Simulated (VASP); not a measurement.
**ScAsSe4: relaxation of cell and atoms with PBE**

The system is ScAsSe4.

```xyz
6
Lattice="3.3368 0.0000 0.0000 0.0000 3.3368 0.0000 0.0000 0.0000 12.5740" Properties=species:S:1:pos:R:3 pbc="T T T"
Sc    0.0000    0.0000    6.2870
As    0.0000    0.0000    0.0000
Se    1.6684    1.6684    4.5835
Se    1.6684    1.6684   10.8682
Se    1.6684    1.6684    1.7058
Se    1.6684    1.6684    7.9904
```

The cell was generated, and may not be a known phase.

| Property | Result |
| --- | --- |
| Program | VASP 6.6.1 |
| Task | relaxation of cell and atoms |
| Functional | PBE |
| Potentials or basis | VASP PAW PBE potentials, release 64 (Sc_sv, As, Se) |
| Cutoff | 500 eV |
| k mesh | 4 × 4 × 1 |
| Occupations | gaussian, width 0.15 eV |
| Spin | no spin polarisation |
| Dipole correction | no |
| Further INCAR settings | ALGO = Normal; EDIFF = 1e-07; IBRION = 2; EDIFFG = -0.08; NSW = 36; ISIF = 3 |

* Relaxed volume: 23.36 Å³/atom
* Relaxed cell: a = 3.522 Å, b = 3.522 Å, c = 11.299 Å, α = 90.00°, β = 90.00°, γ = 90.00°
* Space group after relaxing (to 0.1 Å): P4/mmm (No. 123)
* Pressure after relaxing: 0.2 GPa
* Largest force after relaxing: 0.067 eV/Å
* Band gap on the k mesh: zero (bands 20 and 21 overlap by 1.63 eV)

Forces on the atoms (eV/Å):
```
Sc   0.000  0.000  0.000
As   0.000  0.000  0.000
Se   0.000  0.000 -0.067
Se   0.000  0.000  0.048
Se   0.000  0.000 -0.048
Se   0.000  0.000  0.067
```

Stress tensor (GPa, compression positive):
```
0.29 0.00 0.00
0.00 0.29 0.00
0.00 0.00 0.15
```

Final structure:
```cif
data_structure
_symmetry_space_group_name_H-M 'P 1'
_symmetry_Int_Tables_number 1
_cell_length_a 3.5223
_cell_length_b 3.5223
_cell_length_c 11.2988
_cell_angle_alpha 90.000
_cell_angle_beta 90.000
_cell_angle_gamma 90.000
_cell_volume 140.18
loop_
_atom_site_label
_atom_site_type_symbol
_atom_site_fract_x
_atom_site_fract_y
_atom_site_fract_z
_atom_site_occupancy
Sc1 Sc 0.00000 0.00000 0.50000 1
As1 As 0.00000 0.00000 0.00000 1
Se1 Se 0.50000 0.50000 0.37374 1
Se2 Se 0.50000 0.50000 0.87136 1
Se3 Se 0.50000 0.50000 0.12864 1
Se4 Se 0.50000 0.50000 0.62626 1
```

Levels at points of the mesh, in eV from the Fermi level:
```
           k point  band 18  band 19  band 20  band 21  band 22  band 23
(0.00, 0.00, 0.00)    -1.39    -0.59    -0.38    -0.38    -0.11     1.55
(0.50, 0.00, 0.00)    -0.96    -0.36     0.16     0.42     0.49     1.12
(0.50, 0.50, 0.00)    -2.98    -1.76    -1.56    -1.47     1.02     1.43
```

Wall time 7.7 min on 1 thread of Intel Xeon 8481C (shared host), peak memory 0.24 GiB.

Caveat: the k points lie up to 0.56 Å⁻¹ apart in the final cell, too coarse for converged energies and pressures of a metal; the relaxation stopped at a loose force limit of 0.08 eV/Å, so its end isn't a converged minimum.
